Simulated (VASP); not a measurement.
# Br (I4/mmm) in VASP: single point with PBEsol

Aim: the single point of Br with PBEsol.

All numbers are computed with VASP 6.6.1; they aren't measurements. Logs are shortened: lines on timing, memory, paths and dates and some standing lists are left out, and cuts for length are marked.

**1. The cell of the first run**

Symmetry: I4/mmm, No. 139, tetragonal system. The conventional cell has a = 2.989 Å, b = 2.989 Å, c = 7.513 Å, α = 90.00°, β = 90.00°, γ = 90.00°. Within 3.9 Å of Br (site symmetry 4/mmm) lie 4 Br at 2.99 Å.

**2. Single point, PBEsol (strain +0.050 along x and y, +0.050 along z)**

The input, INCAR:

```
  ALGO = Normal
  EDIFF = 1E-6
  ENCUT = 500
  GGA = PS
  GGA_COMPAT = False
  ISIF = 2
  ISMEAR = 0
  LASPH = True
  LCHARG = False
  LREAL = False
  LWAVE = False
  NBANDS = 10
  NELM = 120
  PREC = Accurate
  SIGMA = 0.15
```

The input, KPOINTS:

```
k-points
0
Gamma
  24 24 24
```

The input, POSCAR:

```
Br
1.0
   -1.4946662902      1.4946662902      3.7563932385
    1.4946662902     -1.4946662902      3.7563932385
    1.4946662902      1.4946662902     -3.7563932385
Br
1
Direct
    0.0000000000      0.0000000000      0.0000000000
```

Potentials or basis: VASP PAW PBE potentials, release 64 (Br).

The run is started by

```
cat potpaw_PBE.64/Br/POTCAR > POTCAR
mpirun -np 1 vasp_std > vasp.out
```

OUTCAR:

```text
EDIFF = 1E-6
   ENCUT = 500
   GGA = PS
   ISIF = 2
   ISMEAR = 0
   LASPH = True
   LREAL = False
   NELM = 120
   PREC = Accurate

 ion  position               nearest neighbor table
   1  0.000  0.000  0.000-

  LATTYP: Found a body centered tetragonal cell.
 ALAT       =     2.9893325804
 C/A-ratio  =     2.5131986070

  Lattice vectors:

 A1 = (  -1.4946662902,   1.4946662902,   3.7563932385)
 A2 = (   1.4946662902,  -1.4946662902,   3.7563932385)
 A3 = (   1.4946662902,   1.4946662902,  -3.7563932385)

Analysis of symmetry for initial positions (statically):
=====================================================================
 Subroutine PRICEL returns:
 Original cell was already a primitive cell.

 Routine SETGRP: Setting up the symmetry group for a
 body centered tetragonal supercell.

 Subroutine GETGRP returns: Found 16 space group operations
 (whereof 16 operations were pure point group operations)
 out of a pool of 16 trial point group operations.

The static configuration has the point symmetry D_4h.

Analysis of symmetry for dynamics (positions and initial velocities):
=====================================================================
 Subroutine PRICEL returns:
 Original cell was already a primitive cell.

 Routine SETGRP: Setting up the symmetry group for a
 body centered tetragonal supercell.

 Subroutine GETGRP returns: Found 16 space group operations
 (whereof 16 operations were pure point group operations)
 out of a pool of 16 trial point group operations.

The dynamic configuration has the point symmetry D_4h.

 Subroutine INISYM returns: Found 16 space group operations
 (whereof 16 operations are pure point group operations),
 and found     1 'primitive' translations

----------------------------------------------------------------------------------------

                                     Primitive cell

  volume of cell :      33.5675

  direct lattice vectors                    reciprocal lattice vectors
    -1.494666290  1.494666290  3.756393238     0.000000000  0.334522832  0.133106405
     1.494666290 -1.494666290  3.756393238     0.334522832  0.000000000  0.133106405
     1.494666290  1.494666290 -3.756393238     0.334522832  0.334522832  0.000000000

  length of vectors
     4.310283610  4.310283610  4.310283610     0.360031721  0.360031721  0.473086726

  position of ions in fractional coordinates (direct lattice)
     0.000000000  0.000000000  0.000000000

  ion indices of the primitive-cell ions
   primitive index   ion index
                 1           1

----------------------------------------------------------------------------------------

 KPOINTS: k-points

Automatic generation of k-mesh.
 Grid dimensions read from file:
 generate k-points for:   24   24   24

 Generating k-lattice:

  Cartesian coordinates                     Fractional coordinates (reciprocal lattice)
     0.000000000  0.013938451  0.005546100     0.041666667  0.000000000  0.000000000
     0.013938451  0.000000000  0.005546100     0.000000000  0.041666667  0.000000000
     0.013938451  0.013938451  0.000000000     0.000000000  0.000000000  0.041666667

  Length of vectors
     0.015001322  0.015001322  0.019711947

  Shift w.r.t. Gamma in fractional coordinates (k-lattice)
     0.000000000  0.000000000  0.000000000

 Subroutine IBZKPT returns following result:
 ===========================================

 Found   1063 irreducible k-points:

 Following reciprocal coordinates:
            Coordinates               Weight
  0.000000  0.000000  0.000000      1.000000
  0.041667  0.000000 -0.000000      8.000000
  0.083333  0.000000 -0.000000      8.000000
  0.125000  0.000000  0.000000      8.000000
  0.166667 -0.000000  0.000000      8.000000
  0.208333 -0.000000  0.000000      8.000000
[... 16 lines left out ...]
  0.416667  0.041667  0.000000     16.000000
  0.458333  0.041667  0.000000     16.000000
 [... further k-points ...]
   k-points           NKPTS =   1063   k-points in BZ     NKDIM =   1063   number of bands    NBANDS=     10
   number of dos      NEDOS =    301   number of ions     NIONS =      1
   total plane-waves  NPLWV =  32768
   dimension x,y,z NGX =    32 NGY =   32 NGZ =   32
   dimension x,y,z NGXF=    64 NGYF=   64 NGZF=   64
   ions per type =               1
   NGX,Y,Z   is equivalent  to a cutoff of  12.34, 12.34, 12.34 a.u.
   NGXF,Y,Z  is equivalent  to a cutoff of  24.68, 24.68, 24.68 a.u.
 SYSTEM =  unknown system
   PREC   = accura    normal or accurate (medium, high low for compatibility)
   ISTART =      0    job   : 0-new  1-cont  2-samecut
   ICHARG =      2    charge: 1-file 2-atom 10-const
   ISPIN  =      1    spin polarized calculation?
   LNONCOLLINEAR =      F non collinear calculations
   LSORBIT =      F    spin-orbit coupling
   LASPH  =      T    aspherical Exc in radial PAW
   ENCUT  =  500.0 eV  36.75 Ry    6.06 a.u.   7.86  7.86  7.86*2*pi/ulx,y,z
   NELM   =    120;   NELMIN=  2; NELMDL= -5     # of ELM steps
   EDIFF  = 0.1E-05   stopping-criterion for ELM
   LREAL  =      F    real-space projection
   EDIFFG = 0.1E-04   stopping-criterion for IOM
   NSW    =      0    number of steps for IOM
   IBRION =     -1    ionic relax: 0-MD 1-quasi-New 2-CG
   NFREE  =      0    steps in history (QN), initial steepest desc. (CG)
   ISIF   =      2    stress and relaxation
   ISYM   =      2    0-nonsym 1-usesym 2-fastsym
   POTIM  = 0.5000    time-step for ionic-motion
   TEBEG  =    0.0;   TEEND  =   0.0 temperature during run
   PSTRESS=    0.0 pullay stress
   NELECT =       7.0000    total number of electrons
   NUPDOWN=      -1.0000    fix difference up-down
   EMIN   =  10.00;   EMAX   =-10.00  energy-range for DOS
   EFERMI =   0.00;   METHOD = LEGACY
   ISMEAR =     0;   SIGMA  =   0.15  broadening in eV -4-tet -1-fermi 0-gaus
   EFERMI_NEDOS =   21; number of points for ismear=-14 and -15
   IALGO  =     38    algorithm
   IMIX   =      4    mixing-type and parameters
     AMIX     =   0.40;   BMIX     =  1.00
     AMIX_MAG =   1.60;   BMIX_MAG =  1.00
  volume/ion in A,a.u.               =      33.57       226.52
  Fermi-wavevector in a.u.,A,eV,Ry     =   0.970810  1.834565 12.823116  0.942472
  Thomas-Fermi vector in A             =   2.100976
   LORBIT       =      0    0 simple, 1 ext, 2 COOP (PROOUT), +10 PAW based schemes
   GGA     = PS    functional components
   LHFCALC =     F    Hartree Fock is set to
   AEXX    =    0.0000 exact exchange contribution
   IVDW    =     0    specifies the selected vdW correction
   LEPSILON=     F    determine dielectric tensor
   LRPA    =     F    only Hartree local field effects (RPA)
 non-spin polarized calculation
 Gauss-broadening in eV      SIGMA  =   0.15
  energy-cutoff  :      500.00
  volume of cell :       33.57
 maximum number of plane-waves:       874
   NGX = 15   NGY = 15   NGZ = 15

 number of electron       6.9999999 magnetization

 Free energy of the ion-electron system (eV)
  ---------------------------------------------------
  ext. energy  EPLUGINS =         0.00000000
  ---------------------------------------------------
  free energy    TOTEN  =        -1.62578595 eV

  energy without entropy =       -1.62117241  energy(sigma->0) =       -1.62347918

 E-fermi :  -0.1579     XC(G=0):  -8.1866

 val. band max:       -0.1656231219   @ k =  -0.2083  -0.3333   0.0833
 cond. band min:      -0.1527688516   @ k =  -0.1667  -0.2917   0.0417
 fundamental gap:      0.0128542703
 Fermi energy:        -0.1578974001

 k-point     1 :       0.0000    0.0000    0.0000
  band No.  band energies     occupation
      1     -15.4451      2.00000
      2      -1.9012      2.00000
      3       0.6195      0.00000
      4       0.6195      0.00000
      5       5.3979      0.00000
      6       9.8422      0.00000
      7       9.9089      0.00000
      8      15.3869      0.00000
      9      15.3869      0.00000
     10      15.7114      0.00000

 k-point     2 :       0.0417    0.0000   -0.0000
  band No.  band energies     occupation
      1     -15.4283      2.00000
      2      -1.8988      2.00000
      3       0.4668      0.00000
      4       0.6299      0.00000
      5       5.4677      0.00000
      6       9.8849      0.00000
      7      10.0630      0.00000
      8      14.5538      0.00000
      9      15.4178      0.00000
     10      16.3020      0.00000

 k-point     3 :       0.0833    0.0000   -0.0000
  band No.  band energies     occupation
      1     -15.3786      2.00000
      2      -1.8914      2.00000
      3       0.0526      0.04724
      4       0.6607      0.00000
      5       5.6579      0.00000
      6       9.9452      0.00000
      7      10.5628      0.00000
      8      13.5402      0.00000
      9      15.5097      0.00000
     10      16.7116      0.00000

 k-point     4 :       0.1250    0.0000    0.0000
  band No.  band energies     occupation
      1     -15.2979      2.00000
      2      -1.8799      2.00000
      3      -0.5301      1.99955
      4       0.7103      0.00000
      5       5.9333      0.00000
      6      10.0365      0.00000
      7      11.3028      0.00000
      8      12.5980      0.00000
      9      15.6605      0.00000
     10      16.9979      0.00000
[... 222 lines left out ...]
 k-point    22 :       0.3750    0.0417    0.0000
  band No.  band energies     occupation
      1     -14.4312      2.00000
      2      -4.2438      2.00000
      3      -1.6556      2.00000
      4       1.0597      0.00000
      5       7.0722      0.00000
      6      10.6568      0.00000
      7      11.5341      0.00000
      8      14.4093      0.00000
      9      15.6810      0.00000
     10      17.1045      0.00000

 k-point    23 :       0.4167    0.0417    0.0000
  band No.  band energies     occupation
      1     -14.3178      2.00000
      2      -4.5870      2.00000
      3      -1.6042      2.00000
      4       1.1226      0.00000
      5       6.8886      0.00000
      6      11.1287      0.00000
      7      11.7991      0.00000
      8      14.1278      0.00000
      9      15.0595      0.00000
     10      17.0038      0.00000

 k-point    24 :       0.4583    0.0417    0.0000
  band No.  band energies     occupation
      1     -14.2446      2.00000
      2      -4.7995      2.00000
      3      -1.5625      2.00000
      4       1.1633      0.00000
      5       6.7572      0.00000
      6      11.5193      0.00000
      7      11.9714      0.00000
      8      14.0442      0.00000
      9      14.4381      0.00000
     10      16.8228      0.00000

 [... further k-points ...]

------------------------ aborting loop because EDIFF is reached ----------------------------------------

  FORCE on cell =-STRESS in cart. coord.  units (eV):
  Direction    XX          YY          ZZ          XY          YZ          ZX
  --------------------------------------------------------------------------------------
  -------------------------------------------------------------------------------------
  Total       -1.3973988     -1.3973988     -0.0302924      0.0000000     -0.0000000      0.0000000
  in kB      -66.6977895    -66.6977895     -1.4458561      0.0000000     -0.0000000      0.0000000
  external PRESSURE =     -44.9471450 kB  Pullay stress =       0.0000000 kB

 VOLUME and BASIS-vectors are now :
 -----------------------------------------------------------------------------
  energy-cutoff  :      500.00
  volume of cell :       33.57
      direct lattice vectors                 reciprocal lattice vectors
    -1.494666290  1.494666290  3.756393238     0.000000000  0.334522832  0.133106405
     1.494666290 -1.494666290  3.756393238     0.334522832  0.000000000  0.133106405
     1.494666290  1.494666290 -3.756393238     0.334522832  0.334522832  0.000000000

 POSITION                                       TOTAL-FORCE (eV/Angst)
 -----------------------------------------------------------------------------------
      0.00000      0.00000      0.00000         0.000000     -0.000000      0.000000
 -----------------------------------------------------------------------------------
    total drift:                               -0.000000     -0.000000      0.000000

  FREE ENERGIE OF THE ION-ELECTRON SYSTEM (eV)
  ---------------------------------------------------
  free  energy   TOTEN  =        -1.6257859537 eV

  energy  without entropy=       -1.6211724082  energy(sigma->0) =       -1.62347918
```

It took 3.2 min on 1 thread of Intel Xeon (Emerald Rapids), shared host; peak memory 0.43 GiB.

Results:

| Item | Value |
| --- | --- |
| Free energy | -1.6258 eV |
| Pressure | -4.5 GPa |
| Band gap on the k mesh | zero (an odd number of electrons rules out a gap without spin polarisation) |

Stress tensor (GPa, compression positive):
```
-6.67  0.00  0.00
 0.00 -6.67  0.00
 0.00  0.00 -0.14
```

Levels at points of the mesh, in eV from the Fermi level:
| k point | band 1 | band 2 | band 3 | band 4 | band 5 | band 6 | band 7 | band 8 | band 9 |
| --- | --- | --- | --- | --- | --- | --- | --- | --- | --- |
| (0.00, 0.00, 0.00) | -15.29 | -1.74 | 0.78 | 0.78 | 5.56 | 10.00 | 10.07 | 15.54 | 15.54 |
| (0.50, 0.00, 0.00) | -14.08 | -4.73 | -1.39 | 1.46 | 6.83 | 11.66 | 12.18 | 14.31 | 14.80 |
| (0.50, 0.50, 0.00) | -13.00 | -3.64 | -3.41 | -0.40 | 6.09 | 8.70 | 12.51 | 13.62 | 14.12 |
| (0.50, 0.50, 0.50) | -15.13 | -3.44 | 0.66 | 0.66 | 8.91 | 9.59 | 10.89 | 16.30 | 18.28 |

Caveat: the cell differs from its parent crystal (strain +0.050 along x and y, +0.050 along z); the stress differs along the axes, from -7 to -0 GPa; the PAW data sets were made with another functional, which shifts forces and pressure a little; an odd number of electrons without spin polarisation forces a metal; a magnetic or distorted state may lie lower.
